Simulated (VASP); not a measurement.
# BN (P6_3/mmc) in VASP: a series of runs, part 2 of 3

VASP 6.6.1. The steps go on from the part before.

### 3 Relaxation of cell and atoms, PBEsol+D3(BJ), target pressure 1 GPa, at which the enthalpy is minimised

This run uses another cell than the first one, of 8.68 Å³/atom.

File INCAR:

```
ALGO = Normal ; EDIFF = 1E-7
EDIFFG = -0.002 ; ENCUT = 600
GGA = PS ; GGA_COMPAT = F
IBRION = 2 ; ISIF = 3
ISMEAR = 0 ; IVDW = 12
LASPH = T ; LCHARG = F
LREAL = F ; LWAVE = F
NELM = 120 ; NELMIN = 4
NSW = 80 ; PREC = Accurate
PSTRESS = 10.0 ; SIGMA = 0.01
```

File KPOINTS:

```
k-points
0
Gamma
  12 12 4
```

File POSCAR:

```
BN
1.0
    2.5005132844      0.0000000000      0.0000000000
   -1.2502566422      2.1655080268      0.0000000000
    0.0000000000      0.0000000000      6.4141554846
B N
2 2
Direct
    0.3333333333      0.6666666667      0.0000000000
    0.6666666667      0.3333333333      0.5000000000
    0.6666666667      0.3333333333      0.0000000000
    0.3333333333      0.6666666667      0.5000000000
```

Potentials or basis: VASP PAW PBE potentials, release 64 (B, N).

Started as:

```bash
$ cat potpaw_PBE.64/B/POTCAR potpaw_PBE.64/N/POTCAR > POTCAR
$ mpirun -np 1 vasp_std > vasp.out
```

Run time: 2.7 min. Hardware: 1 thread of Intel Xeon 8481C, shared host; peak memory 0.18 GiB.

Results (log left out):

```yaml
Free_energy: -36.9773 eV
Relaxed_volume: 8.39 Å³/atom
Relaxed_cell: a = 2.499 Å, b = 2.499 Å, c = 6.203 Å, α = 90.00°, β = 90.00°, γ = 120.00°
Space_group_after_relaxing_to_0.1_Å: P6_3/mmc (No. 194)
Energy_change_on_relaxing_the_run_minimises_the_enthalpy: +0.6 meV/atom
Ionic_steps: 11
Pressure_after_relaxing: 1.0 GPa
Band_gap_on_the_k_mesh: 4.02 eV (least direct gap 4.37 eV)
Dispersion_energy_per_atom: -0.108 eV
```

Step by step:
```
step  energy change (eV)  largest force (eV/Å)  pressure (GPa)  volume (Å³)
   1              0.0000                0.0000            0.11        34.73
   2              0.0009                0.0000            1.53        34.49
   3              0.0007                0.0000            1.34        34.52
   4              0.0005                0.0000            1.32        34.45
   5              0.0004                0.0000            1.27        34.24
   6              0.0011                0.0000            1.19        33.81
   7              0.0079                0.0000            1.13        32.95
   8              0.0024                0.0000            1.16        33.55
   9              0.0025                0.0000            1.16        33.53
  10              0.0021                0.0000            0.71        33.59
  11              0.0024                0.0000            1.01        33.55
```

Final structure:
```yaml
crystal:
  lattice:
    - [2.49913, 0.00000, 0.00000]
    - [-1.24957, 2.16431, 0.00000]
    - [0.00000, 0.00000, 6.20295]
  atoms:
    - { symbol: B, position: [0.33333, 0.66667, 0.00000] }
    - { symbol: B, position: [0.66667, 0.33333, 0.50000] }
    - { symbol: N, position: [0.66667, 0.33333, 0.00000] }
    - { symbol: N, position: [0.33333, 0.66667, 0.50000] }
```

Levels at points of the mesh, in eV from the valence-band top:
```tsv
k point	band 5	band 6	band 7	band 8	band 9	band 10	band 11	band 12
(0.00, 0.00, 0.00)	-1.37	-1.37	-1.30	-1.30	5.48	10.95	11.44	11.44
(0.50, 0.00, 0.00)	-4.23	-4.11	-1.80	-0.34	4.02	5.89	9.52	9.80
(0.00, 0.00, 0.50)	-1.34	-1.34	-1.34	-1.34	8.28	8.28	11.55	11.55
(0.50, 0.00, 0.50)	-4.17	-4.17	-1.01	-1.01	4.57	4.57	9.90	9.90
```

Caveat: the cell is relaxed towards a set pressure, so the run minimises the enthalpy, not the energy; the PAW data sets were made with another functional, which shifts forces and pressure a little.

### 4 Single point, PBEsol+D3(BJ)

This run uses another cell than the first one, of 7.98 Å³/atom.

File INCAR:

```
SYSTEM = BN
ALGO     = Normal         ! electronic algorithm
EDIFF    = 1E-6           ! SCF threshold, eV
ENCUT    = 600            ! plane-wave cutoff, eV
GGA      = PS             ! functional
GGA_COMPAT= .False.      
ISIF     = 2              ! what is computed and relaxed
ISMEAR   = 0              ! smearing method
IVDW     = 12             ! dispersion correction
LASPH    = .True.         ! aspherical terms in the spheres
LCHARG   = .True.         ! write CHGCAR
LELF     = .True.         ! ELF
LREAL    = .False.        ! projectors in reciprocal space
LVHAR    = .True.       
LWAVE    = .False.        ! write WAVECAR
NBANDS   = 16             ! bands
NELM     = 120            ! most SCF steps
PREC     = Accurate       ! precision mode
SIGMA    = 0.01           ! smearing width, eV
```

File KPOINTS:

```
k-points
0
Gamma
  12 12 4
  0 0 0
```

File POSCAR:

```
BN
1.0
    2.4928764231      0.0000000000      0.0000000000
   -1.2464382115      2.1588943109      0.0000000000
    0.0000000000      0.0000000000      5.9278223188
B N
2 2
Direct
    0.3333333333      0.6666666667      0.0000000000
    0.6666666667      0.3333333333      0.5000000000
    0.6666666667      0.3333333333      0.0000000000
    0.3333333333      0.6666666667      0.5000000000
```

Potentials or basis: VASP PAW PBE potentials, release 64 (B, N).

Started as:

```bash
$ cat potpaw_PBE.64/B/POTCAR potpaw_PBE.64/N/POTCAR > POTCAR
$ mpirun -np 1 vasp_std > vasp.out
```

OUTCAR:

```text
SYSTEM = BN
   EDIFF = 1E-6
   ENCUT = 600
   GGA = PS
   ISIF = 2
   ISMEAR = 0
   IVDW = 12
   LASPH = .True.
   LREAL = .False.
   NELM = 120
   PREC = Accurate
 IVDW          = 12

 ion  position               nearest neighbor table
   1  0.333  0.667  0.000-   3 1.44   3 1.44   3 1.44
   2  0.667  0.333  0.500-   4 1.44   4 1.44   4 1.44
   3  0.667  0.333  0.000-   1 1.44   1 1.44   1 1.44
   4  0.333  0.667  0.500-   2 1.44   2 1.44   2 1.44

  LATTYP: Found a hexagonal cell.
 ALAT       =     2.4928764231
 C/A-ratio  =     2.3779046020

  Lattice vectors:

 A1 = (   2.4928764231,   0.0000000000,   0.0000000000)
 A2 = (  -1.2464382115,   2.1588943109,   0.0000000000)
 A3 = (   0.0000000000,   0.0000000000,   5.9278223188)

Analysis of symmetry for initial positions (statically):
=====================================================================
 Subroutine PRICEL returns:
 Original cell was already a primitive cell.

 Routine SETGRP: Setting up the symmetry group for a
 hexagonal supercell.

 Subroutine GETGRP returns: Found 24 space group operations
 (whereof 12 operations were pure point group operations)
 out of a pool of 24 trial point group operations.

The static configuration has the point symmetry D_3h.
 The point group associated with its full space group is D_6h.

Analysis of symmetry for dynamics (positions and initial velocities):
=====================================================================
 Subroutine PRICEL returns:
 Original cell was already a primitive cell.

 Routine SETGRP: Setting up the symmetry group for a
 hexagonal supercell.

 Subroutine GETGRP returns: Found 24 space group operations
 (whereof 12 operations were pure point group operations)
 out of a pool of 24 trial point group operations.

The dynamic configuration has the point symmetry D_3h.
 The point group associated with its full space group is D_6h.

[... 123 lines left out ...]
  volume/ion in A,a.u.               =       7.98        53.82
  Fermi-wavevector in a.u.,A,eV,Ry     =   1.300686  2.457940 23.018112  1.691783
  Thomas-Fermi vector in A             =   2.431869
   LORBIT       =      0    0 simple, 1 ext, 2 COOP (PROOUT), +10 PAW based schemes
   GGA     = PS    functional components
   LHFCALC =     F    Hartree Fock is set to
   AEXX    =    0.0000 exact exchange contribution
   IVDW    =    12    specifies the selected vdW correction
   LEPSILON=     F    determine dielectric tensor
   LRPA    =     F    only Hartree local field effects (RPA)
 non-spin polarized calculation
 Gauss-broadening in eV      SIGMA  =   0.01
  energy-cutoff  :      600.00
  volume of cell :       31.90
 maximum number of plane-waves:      1083
 NGX is ok and might be reduce to    20

 number of electron      15.9999999 magnetization

 Free energy of the ion-electron system (eV)
  ---------------------------------------------------
  ext. energy  EPLUGINS =         0.00000000
  ---------------------------------------------------
  free energy    TOTEN  =       -36.49207118 eV

  energy without entropy =      -36.49207118  energy(sigma->0) =      -36.49207118

 E-fermi :   3.3738     XC(G=0): -11.0824

 val. band max:        3.3178237351   @ k =   0.3333   0.2500   0.0000
 cond. band min:       7.3063580137   @ k =   0.5000   0.0000   0.0000
 fundamental gap:      3.9885342785
 Fermi energy:         3.3738329153

 k-point     1 :       0.0000    0.0000    0.0000
  band No.  band energies     occupation
      1     -14.8028      2.00000
      2     -14.1239      2.00000
      3      -3.7405      2.00000
      4      -0.1182      2.00000
      5       1.9161      2.00000
      6       1.9161      2.00000
[... 433 lines left out ...]
      3      -3.7446      2.00000
      4      -3.5791      2.00000
      5      -0.4502      2.00000
      6      -0.3825      2.00000
[... 8 lines left out ...]
     15      20.6833      0.00000
     16      21.9331      0.00000

 [... further k-points ...]

------------------------ aborting loop because EDIFF is reached ----------------------------------------

 Edisp (eV)   -0.45588

 E8    (eV) :    -0.2271

  FORCE on cell =-STRESS in cart. coord.  units (eV):
  Direction    XX          YY          ZZ          XY          YZ          ZX
  --------------------------------------------------------------------------------------
  -------------------------------------------------------------------------------------
  Total       0.86594     0.86594     0.73801     0.00000    -0.00000    -0.00000
  in kB      43.48823    43.48823    37.06322     0.00000    -0.00000    -0.00000
  external pressure =       41.35 kB  Pullay stress =        0.00 kB

 VOLUME and BASIS-vectors are now :
 -----------------------------------------------------------------------------
  energy-cutoff  :      600.00
  volume of cell :       31.90
      direct lattice vectors                 reciprocal lattice vectors
     2.492876423  0.000000000  0.000000000     0.401143029  0.231600036  0.000000000
    -1.246438211  2.158894311  0.000000000     0.000000000  0.463200072  0.000000000
     0.000000000  0.000000000  5.927822319     0.000000000  0.000000000  0.168696015

 POSITION                                       TOTAL-FORCE (eV/Angst)
 -----------------------------------------------------------------------------------
     -0.00000      1.43926      0.00000         0.000000     -0.000000      0.000000
      1.24644      0.71963      2.96391        -0.000000      0.000000      0.000000
      1.24644      0.71963      0.00000        -0.000000      0.000000      0.000000
     -0.00000      1.43926      2.96391         0.000000     -0.000000      0.000000
 -----------------------------------------------------------------------------------
    total drift:                               -0.000000      0.000000      0.000000

  FREE ENERGIE OF THE ION-ELECTRON SYSTEM (eV)
  ---------------------------------------------------
  free  energy   TOTEN  =       -36.9479476468 eV

  energy  without entropy=      -36.9479476468  energy(sigma->0) =      -36.94794765
```

OSZICAR:

```text
N       E                     dE             d eps       ncg     rms          rms(c)
DAV:   1     0.495426646766E+02    0.49543E+02   -0.87720E+03  1824   0.105E+03
DAV:   2    -0.366092072276E+02   -0.86152E+02   -0.78521E+02  2544   0.247E+02
DAV:   3    -0.398323784791E+02   -0.32232E+01   -0.32093E+01  2416   0.462E+01
DAV:   4    -0.398481581761E+02   -0.15780E-01   -0.15778E-01  2232   0.344E+00
DAV:   5    -0.398482667399E+02   -0.10856E-03   -0.10856E-03  2392   0.274E-01    0.111E+01
DAV:   6    -0.368480891613E+02    0.30002E+01   -0.44370E+00  2352   0.175E+01    0.504E+00
DAV:   7    -0.365697937605E+02    0.27830E+00   -0.55086E-01  2416   0.562E+00    0.309E+00
DAV:   8    -0.364963034456E+02    0.73490E-01   -0.18234E-01  2376   0.299E+00    0.442E-01
DAV:   9    -0.364917384787E+02    0.45650E-02   -0.12371E-02  2184   0.999E-01    0.181E-01
DAV:  10    -0.364920393295E+02   -0.30085E-03   -0.81266E-04  2240   0.227E-01    0.278E-02
DAV:  11    -0.364920671574E+02   -0.27828E-04   -0.48216E-05  2240   0.582E-02    0.179E-02
DAV:  12    -0.364920711644E+02   -0.40070E-05   -0.10550E-05  2064   0.249E-02    0.159E-03
DAV:  13    -0.364920711754E+02   -0.10916E-07   -0.26694E-07  1648   0.428E-03
   1 F= -.36947948E+02 E0= -.36947948E+02  d E =-.279411E-17
```

Run time: 40 s. Hardware: 1 thread of Intel Xeon (Emerald Rapids), shared host; peak memory 0.17 GiB.

Results:

```
Free energy                : -36.9479 eV
Pressure                   : 4.1 GPa
Band gap on the k mesh     : 3.99 eV (least direct gap 4.26 eV)
Dispersion energy per atom : -0.114 eV
```

Stress tensor (GPa, compression positive):
```
4.35 0.00 0.00
0.00 4.35 0.00
0.00 0.00 3.71
```

Caveat: the cell stands under pressure; the PAW data sets were made with another functional, which shifts forces and pressure a little.

[end of part 2 of 3]
